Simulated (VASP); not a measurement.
# As (Fm-3m) in VASP: single point with PBEsol

Aim: the single point of As with PBEsol.

Everything below comes from runs of VASP 6.6.1. Logs are shortened: lines on timing, memory, paths and dates and some standing lists are left out, and cuts for length are marked.

## 1. The cell of the first run

The structure is cubic, space group Fm-3m (No. 225). The conventional cell has a = 5.464 Å, b = 5.464 Å, c = 5.464 Å, α = 90.00°, β = 90.00°, γ = 90.00°. As (site symmetry m-3m) has 12 As at 3.86 Å within 5.1 Å.

## 2. Single point, PBEsol

Input file INCAR:

```
SYSTEM = As
PREC     = Accurate       ! precision mode
ENCUT    = 500            ! plane-wave cutoff, eV
EDIFF    = 1E-6           ! SCF threshold, eV
ISMEAR   = -1             ! smearing method
SIGMA    = 0.1            ! smearing width, eV
LREAL    = .FALSE.        ! projectors in reciprocal space
LASPH    = .TRUE.         ! aspherical terms in the spheres
NELM     = 120            ! most SCF steps
ALGO     = Normal         ! electronic algorithm
ISIF     = 2              ! what is computed and relaxed
LWAVE    = .FALSE.        ! write WAVECAR
LCHARG   = .FALSE.        ! write CHGCAR
GGA      = PS             ! functional
NBANDS   = 8              ! bands
GGA_COMPAT= .FALSE.
```

Input file KPOINTS:

```
regular mesh
0
G
  9 9 9
  0 0 0
```

Input file POSCAR:

```
As
1.0
    0.0000000000      2.7320000000      2.7320000000
    2.7320000000      0.0000000000      2.7320000000
    2.7320000000      2.7320000000      0.0000000000
As
1
Direct
    0.5000000000      0.5000000000      0.5000000000
```

Potentials or basis: VASP PAW PBE potentials, release 64 (As).

Started as:

```sh
> cat potpaw_PBE.64/As/POTCAR > POTCAR
> mpirun -np 1 vasp_std > vasp.out
```

OUTCAR:

```text
SYSTEM = As
   PREC = Accurate
   ENCUT = 500
   EDIFF = 1E-6
   ISMEAR = -1
   LREAL = .FALSE.
   LASPH = .TRUE.
   NELM = 120
   ISIF = 2
   GGA = PS

 ion  position               nearest neighbor table
   1  0.500  0.500  0.500-

  LATTYP: Found a face centered cubic cell.
 ALAT       =     5.4640000000

  Lattice vectors:

 A1 = (   0.0000000000,   2.7320000000,   2.7320000000)
 A2 = (   2.7320000000,   0.0000000000,   2.7320000000)
 A3 = (   2.7320000000,   2.7320000000,   0.0000000000)

Analysis of symmetry for initial positions (statically):
=====================================================================
 Subroutine PRICEL returns:
 Original cell was already a primitive cell.

 Routine SETGRP: Setting up the symmetry group for a
 face centered cubic supercell.

 Subroutine GETGRP returns: Found 48 space group operations
 (whereof 48 operations were pure point group operations)
 out of a pool of 48 trial point group operations.

The static configuration has the point symmetry O_h .

Analysis of symmetry for dynamics (positions and initial velocities):
=====================================================================
 Subroutine PRICEL returns:
 Original cell was already a primitive cell.

 Routine SETGRP: Setting up the symmetry group for a
 face centered cubic supercell.

 Subroutine GETGRP returns: Found 48 space group operations
 (whereof 48 operations were pure point group operations)
 out of a pool of 48 trial point group operations.

The dynamic configuration has the point symmetry O_h .

 Subroutine INISYM returns: Found 48 space group operations
 (whereof 48 operations are pure point group operations),
 and found     1 'primitive' translations

----------------------------------------------------------------------------------------

                                     Primitive cell

  volume of cell :      40.7823

  direct lattice vectors                    reciprocal lattice vectors
     0.000000000  2.732000000  2.732000000    -0.183016105  0.183016105  0.183016105
     2.732000000  0.000000000  2.732000000     0.183016105 -0.183016105  0.183016105
     2.732000000  2.732000000  0.000000000     0.183016105  0.183016105 -0.183016105

  length of vectors
     3.863631452  3.863631452  3.863631452     0.316993193  0.316993193  0.316993193

  position of ions in fractional coordinates (direct lattice)
     0.500000000  0.500000000  0.500000000

  ion indices of the primitive-cell ions
   primitive index   ion index
                 1           1

----------------------------------------------------------------------------------------

 KPOINTS: regular mesh

Automatic generation of k-mesh.
 Grid dimensions read from file:
 generate k-points for:    9    9    9

 Generating k-lattice:

  Cartesian coordinates                     Fractional coordinates (reciprocal lattice)
    -0.020335123  0.020335123  0.020335123     0.111111111  0.000000000  0.000000000
     0.020335123 -0.020335123  0.020335123     0.000000000  0.111111111  0.000000000
     0.020335123  0.020335123 -0.020335123     0.000000000  0.000000000  0.111111111

  Length of vectors
     0.035221466  0.035221466  0.035221466

  Shift w.r.t. Gamma in fractional coordinates (k-lattice)
     0.000000000  0.000000000  0.000000000

 Subroutine IBZKPT returns following result:
 ===========================================

 Found     35 irreducible k-points:

 Following reciprocal coordinates:
            Coordinates               Weight
  0.000000  0.000000  0.000000      1.000000
  0.111111  0.000000  0.000000      8.000000
  0.222222  0.000000  0.000000      8.000000
  0.333333  0.000000  0.000000      8.000000
  0.444444  0.000000  0.000000      8.000000
  0.111111  0.111111  0.000000      6.000000
[... 16 lines left out ...]
 -0.333333  0.333333  0.000000     12.000000
  0.444444  0.444444  0.000000      6.000000
 [... further k-points ...]
   k-points           NKPTS =     35   k-points in BZ     NKDIM =     35   number of bands    NBANDS=      8
   number of dos      NEDOS =    301   number of ions     NIONS =      1
   total plane-waves  NPLWV =  21952
   dimension x,y,z NGX =    28 NGY =   28 NGZ =   28
   dimension x,y,z NGXF=    56 NGYF=   56 NGZF=   56
   ions per type =               1
   NGX,Y,Z   is equivalent  to a cutoff of  12.05, 12.05, 12.05 a.u.
   NGXF,Y,Z  is equivalent  to a cutoff of  24.10, 24.10, 24.10 a.u.
 SYSTEM =  As
   PREC   = accura    normal or accurate (medium, high low for compatibility)
   ISTART =      0    job   : 0-new  1-cont  2-samecut
   ICHARG =      2    charge: 1-file 2-atom 10-const
   ISPIN  =      1    spin polarized calculation?
   LNONCOLLINEAR =      F non collinear calculations
   LSORBIT =      F    spin-orbit coupling
   LASPH  =      T    aspherical Exc in radial PAW
   ENCUT  =  500.0 eV  36.75 Ry    6.06 a.u.   7.04  7.04  7.04*2*pi/ulx,y,z
   NELM   =    120;   NELMIN=  2; NELMDL= -5     # of ELM steps
   EDIFF  = 0.1E-05   stopping-criterion for ELM
   LREAL  =      F    real-space projection
   EDIFFG = 0.1E-04   stopping-criterion for IOM
   NSW    =      0    number of steps for IOM
   IBRION =     -1    ionic relax: 0-MD 1-quasi-New 2-CG
   NFREE  =      0    steps in history (QN), initial steepest desc. (CG)
   ISIF   =      2    stress and relaxation
   ISYM   =      2    0-nonsym 1-usesym 2-fastsym
   POTIM  = 0.5000    time-step for ionic-motion
   TEBEG  =    0.0;   TEEND  =   0.0 temperature during run
   PSTRESS=    0.0 pullay stress
   NELECT =       5.0000    total number of electrons
   NUPDOWN=      -1.0000    fix difference up-down
   EMIN   =  10.00;   EMAX   =-10.00  energy-range for DOS
   EFERMI =   0.00;   METHOD = LEGACY
   ISMEAR =    -1;   SIGMA  =   0.10  broadening in eV -4-tet -1-fermi 0-gaus
   EFERMI_NEDOS =   21; number of points for ismear=-14 and -15
   IALGO  =     38    algorithm
   IMIX   =      4    mixing-type and parameters
     AMIX     =   0.40;   BMIX     =  1.00
     AMIX_MAG =   1.60;   BMIX_MAG =  1.00
  volume/ion in A,a.u.               =      40.78       275.21
  Fermi-wavevector in a.u.,A,eV,Ry     =   0.813281  1.536879  8.999254  0.661427
  Thomas-Fermi vector in A             =   1.922978
   LORBIT       =      0    0 simple, 1 ext, 2 COOP (PROOUT), +10 PAW based schemes
   GGA     = PS    functional components
   LHFCALC =     F    Hartree Fock is set to
   AEXX    =    0.0000 exact exchange contribution
   IVDW    =     0    specifies the selected vdW correction
   LEPSILON=     F    determine dielectric tensor
   LRPA    =     F    only Hartree local field effects (RPA)
 non-spin polarized calculation
  energy-cutoff  :      500.00
  volume of cell :       40.78
 maximum number of plane-waves:      1049
   NGX = 15   NGY = 15   NGZ = 15

 number of electron       5.0000001 magnetization

 Free energy of the ion-electron system (eV)
  ---------------------------------------------------
  ext. energy  EPLUGINS =         0.00000000
  ---------------------------------------------------
  free energy    TOTEN  =        -2.84083742 eV

  energy without entropy =       -2.78292451  energy(sigma->0) =       -2.81188097

 E-fermi :   0.0887     XC(G=0):  -7.8399

 val. band max:        0.0884384981   @ k =   0.4444   0.3333   0.0000
 cond. band min:       0.1048798499   @ k =  -0.4444   0.4444   0.1111
 fundamental gap:      0.0164413519
 Fermi energy:         0.0886985859

 k-point     1 :       0.0000    0.0000    0.0000
  band No.  band energies     occupation
      1     -10.7158      2.00000
      2       1.8669      0.00000
      3       1.8669      0.00000
      4       1.8669      0.00000
      5       5.8133      0.00000
      6      10.0647      0.00000
      7      10.0647      0.00000
      8      10.0647      0.00000

 k-point     2 :       0.1111    0.0000    0.0000
  band No.  band energies     occupation
      1     -10.6144      2.00000
      2       1.0621      0.00012
      3       1.7956      0.00000
      4       1.7956      0.00000
      5       6.4748      0.00000
      6       9.5181      0.00000
      7      10.2722      0.00000
      8      10.2722      0.00000

 k-point     3 :       0.2222    0.0000    0.0000
  band No.  band energies     occupation
      1     -10.3356      2.00000
      2      -0.4037      1.98556
      3       1.6285      0.00000
      4       1.6285      0.00000
      5       7.0083      0.00000
      6       9.7055      0.00000
      7      10.3744      0.00000
      8      10.3744      0.00000

 k-point     4 :       0.3333    0.0000    0.0000
  band No.  band energies     occupation
      1      -9.9686      2.00000
      2      -1.7233      2.00000
      3       1.4576      0.00000
      4       1.4576      0.00000
      5       6.7463      0.00000
      6       9.9098      0.00000
      7       9.9098      0.00000
      8      10.8266      0.00000

 k-point     5 :       0.4444    0.0000    0.0000
  band No.  band energies     occupation
      1      -9.6882      2.00000
      2      -2.5132      2.00000
      3       1.3552      0.00001
      4       1.3552      0.00001
      5       6.5125      0.00000
      6       9.5602      0.00000
      7       9.5602      0.00000
      8      11.0566      0.00000
[... 177 lines left out ...]
 k-point    22 :      -0.4444    0.3333    0.0000
  band No.  band energies     occupation
      1      -9.3345      2.00000
      2      -1.8472      2.00000
      3      -0.7403      1.99950
      4       0.5438      0.02089
      5       6.0969      0.00000
      6       8.2029      0.00000
      7      11.8944      0.00000
      8      12.7572      0.00000

 k-point    23 :      -0.3333    0.3333    0.0000
  band No.  band energies     occupation
      1      -9.3690      2.00000
      2      -1.4955      2.00000
      3      -1.3340      2.00000
      4       0.8026      0.00159
      5       6.6158      0.00000
      6       9.5827      0.00000
      7      11.0485      0.00000
      8      11.9091      0.00000

 k-point    24 :       0.4444    0.4444    0.0000
  band No.  band energies     occupation
      1      -9.3412      2.00000
      2      -2.0978      2.00000
      3       0.2858      0.24466
      4       0.2858      0.24466
      5       5.3083      0.00000
      6       6.3323      0.00000
      7      14.0180      0.00000
      8      15.4350      0.00000

 [... further k-points ...]
[... 5 lines left out ...]
  --------------------------------------------------------------------------------------
  -------------------------------------------------------------------------------------
  Total       -3.0812429     -3.0812429     -3.0812429     -0.0000000     -0.0000000      0.0000000
  in kB     -121.0499008   -121.0499008   -121.0499008     -0.0000000     -0.0000000      0.0000000
  external PRESSURE =    -121.0499008 kB  Pullay stress =       0.0000000 kB

 VOLUME and BASIS-vectors are now :
 -----------------------------------------------------------------------------
  energy-cutoff  :      500.00
  volume of cell :       40.78
      direct lattice vectors                 reciprocal lattice vectors
     0.000000000  2.732000000  2.732000000    -0.183016105  0.183016105  0.183016105
     2.732000000  0.000000000  2.732000000     0.183016105 -0.183016105  0.183016105
     2.732000000  2.732000000  0.000000000     0.183016105  0.183016105 -0.183016105

 POSITION                                       TOTAL-FORCE (eV/Angst)
 -----------------------------------------------------------------------------------
      2.73200      2.73200      2.73200        -0.000000      0.000000     -0.000000
 -----------------------------------------------------------------------------------
    total drift:                                0.000000      0.000000      0.000000

  FREE ENERGIE OF THE ION-ELECTRON SYSTEM (eV)
  ---------------------------------------------------
  free  energy   TOTEN  =        -2.8408374240 eV

  energy  without entropy=       -2.7829245108  energy(sigma->0) =       -2.81188097
```

Run time: 7.4 s. Hardware: 1 thread of Intel Xeon Platinum 8488C (Sapphire Rapids), shared host; peak memory 0.15 GiB.

Results:

```yaml
Free_energy: -2.8408 eV
Pressure: -12.1 GPa
```

Caveat: the PAW data sets were made with another functional, which shifts forces and pressure a little.
